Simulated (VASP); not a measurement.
ZrC: single point with PBE

ZrC:

```
Zr C
1.0
     2.88698    0.00000    0.00000
     0.00000    2.88698    0.00000
     0.00000    0.00000    2.98802
Zr C
1 1
Direct
  0.50000 0.50000 0.00000
  0.00000 0.00000 0.50000
```

The cell was generated, and may not be a known phase.

```json
{
  "Program": "VASP 6.6.1",
  "Task": "single point",
  "Functional": "PBE",
  "Potentials or basis": "VASP PAW PBE potentials, release 64 (Zr_sv, C)",
  "Cutoff": "600 eV",
  "k mesh": "6 × 6 × 6",
  "Occupations": "gaussian, width 0.1 eV",
  "Spin": "collinear spin",
  "Starting moments": "[1.0, 0.0] μB",
  "Dipole correction": "no",
  "Further INCAR settings": "ALGO = Normal; EDIFF = 1e-06; NBANDS = 19"
}
```

```json
{"Pressure": "0.1 GPa", "Band gap on the k mesh": "zero (filled and empty bands overlap)", "Net moment": "0.00 μB per cell", "Valence electrons inside the program's atomic spheres": "Zr 9.91; C 2.27"}
```

Stress tensor (GPa, compression positive):
```
0.07 0.00 0.00
0.00 0.07 0.00
0.00 0.00 0.15
```

Levels at points of the mesh, in eV from the Fermi level:
Spin up:
```csv
k point,band 5,band 6,band 7,band 8,band 9,band 10,band 11,band 12
"(0.00, 0.00, 0.00)",-11.88,-2.01,-1.98,0.81,1.28,1.28,5.09,5.09
"(0.50, 0.00, 0.00)",-9.07,-5.70,-1.52,-0.86,-0.85,5.60,6.24,7.38
"(0.50, 0.50, 0.00)",-9.82,-2.25,-2.25,-0.46,1.59,2.27,2.27,3.74
"(0.00, 0.00, 0.50)",-9.28,-5.71,-1.09,-0.93,-0.93,5.54,5.82,7.72
"(0.50, 0.00, 0.50)",-10.02,-2.40,-2.14,-0.75,1.97,2.63,2.92,4.35
"(0.50, 0.50, 0.50)",-7.35,-5.40,-5.34,-5.34,7.42,7.88,8.52,8.57
```
Spin down:
| k point | band 5 | band 6 | band 7 | band 8 | band 9 | band 10 | band 11 | band 12 |
| --- | --- | --- | --- | --- | --- | --- | --- | --- |
| (0.00, 0.00, 0.00) | -11.88 | -2.01 | -1.98 | 0.81 | 1.28 | 1.28 | 5.09 | 5.09 |
| (0.50, 0.00, 0.00) | -9.07 | -5.70 | -1.52 | -0.86 | -0.85 | 5.60 | 6.24 | 7.38 |
| (0.50, 0.50, 0.00) | -9.82 | -2.25 | -2.25 | -0.46 | 1.59 | 2.27 | 2.27 | 3.74 |
| (0.00, 0.00, 0.50) | -9.28 | -5.71 | -1.09 | -0.93 | -0.93 | 5.54 | 5.82 | 7.72 |
| (0.50, 0.00, 0.50) | -10.02 | -2.40 | -2.14 | -0.75 | 1.97 | 2.63 | 2.92 | 4.35 |
| (0.50, 0.50, 0.50) | -7.35 | -5.40 | -5.34 | -5.34 | 7.42 | 7.88 | 8.52 | 8.57 |

Run time: 35 s on 1 thread of Intel Xeon 8481C, on a shared host, peak memory 0.17 GiB.

Caveat: the k points lie up to 0.36 Å⁻¹ apart, too coarse for converged energies and pressures of a metal.
